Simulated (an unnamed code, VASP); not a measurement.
## Two plane-wave programs on CO

File INCAR:

```
SYSTEM = CO
PREC = Accurate
ENCUT = 520
EDIFF = 1E-6
ISMEAR = 0
SIGMA = 0.01
LREAL = .FALSE.
LASPH = .TRUE.
NELM = 120
ALGO = Normal
ISIF = 2
LWAVE = .FALSE.
LCHARG = .FALSE.
GGA = RP
NBANDS = 12
GGA_COMPAT = .FALSE.
NELMDL = -8
```

Contents of KPOINTS:

```
Automatic mesh
0
G
  1 1 1
  0 0 0
```

Contents of POSCAR:

```
CO
1.0
   12.0000000000      0.0000000000      0.0000000000
    0.0000000000     12.5000000000      0.0000000000
    0.0000000000      0.0000000000     14.0000000000
C O
1 1
Direct
    0.5000000000      0.4960000000      0.4287420731
    0.5000000000      0.4960000000      0.5098293555
```

Input for the unnamed code:

```yaml
crystal:
  lattice:
    - [12.0, 0.0, 0.0]
    - [0.0, 12.5, 0.0]
    - [0.0, 0.0, 14.0]
  atoms:
    - { symbol: C, position: [0.5, 0.496, 0.4287420731] }
    - { symbol: O, position: [0.5, 0.496, 0.5098293555] }
scf:
  occupations: { method: fixed }
output:
  forces: true
hamiltonian:
  xc: rpbe
kpoints:
  mp_grid: { grid: [1, 1, 1] }
```

Alike in both runs: task single point; functional RPBE; k mesh 1 × 1 × 1; no spin polarisation.

```csv
,VASP,unnamed code
version,VASP 6.6.1,unnamed code
potentials or method,"VASP PAW PBE potentials, release 64 (C, O)","scalar-relativistic, plane waves, PAW"
plane-wave cutoff (eV),520,420
occupations,"gaussian, width 0.01 eV",fixed
valence electrons in the cell,10,10
```

|  | VASP | unnamed code | unnamed code less VASP |
| --- | --- | --- | --- |
| rms of the force components (eV/Å) | 0.854 | 0.299 | -0.5546 |

VASP's potentials were made for PBE, not for RPBE. Atom by atom the forces differ by 0.555 eV/Å (rms over components). One of these differences is far larger than is usual between the two programs; its cause wasn't traced.

Time and hardware:

- unnamed code: 0.79 s of wall time on 8 threads of an Arm Neoverse V2, started by `dft run input.yaml --threads 8 --pin off --max-ram 12288MiB --backend cpu --events-out ev --progress --plain --runs-dir out`.

Each run was timed once on a host shared with other jobs, which can slow it. A run may also have computed things that aren't shown. The unnamed code was a development build.
